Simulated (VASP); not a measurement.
Crystal: GeBi3.

```xyz
4
Lattice="0.0000 3.8668 3.8668 3.8668 0.0000 3.8668 3.8668 3.8668 0.0000" Properties=species:S:1:pos:R:3 pbc="T T T"
Ge    0.0000    0.0000    0.0000
Bi    1.9334    1.9334    1.9334
Bi    5.8002    5.8002    5.8002
Bi    3.8668    3.8668    3.8668
```

Base run:

- Program: VASP 6.6.1
- Functional: PBE
- Potentials or basis: VASP PAW PBE potentials, release 64 (Ge_d, Bi_d)
- Cutoff: 500 eV
- k mesh: 5 × 5 × 5
- Occupations: methfessel-paxton, width 0.1 eV
- Spin: no spin polarisation

Its results: band gap on the k mesh zero (an odd number of electrons rules out a gap without spin polarisation); pressure -0.1 GPa.

Question: The run is repeated on the same cell with these changes: k mesh from 5 × 5 × 5 to 2 × 2 × 2. What comes out?

Answer: Band gap on the k mesh zero (an odd number of electrons rules out a gap without spin polarisation); pressure 2.1 GPa.

Caveats: some runs use coarse meshes; spin-orbit coupling is left out, which moves the levels of the heavy elements.

Of two timed runs behind this (PBE single point; inputs of 4 atoms), the shorter needed 8.2 s of wall time and the longer 24 s, on one MPI rank of Intel Xeon 8481C. Launch command: `mpirun -np 1 vasp_std > vasp.out`. The hosts were shared with other jobs, which can slow a run.
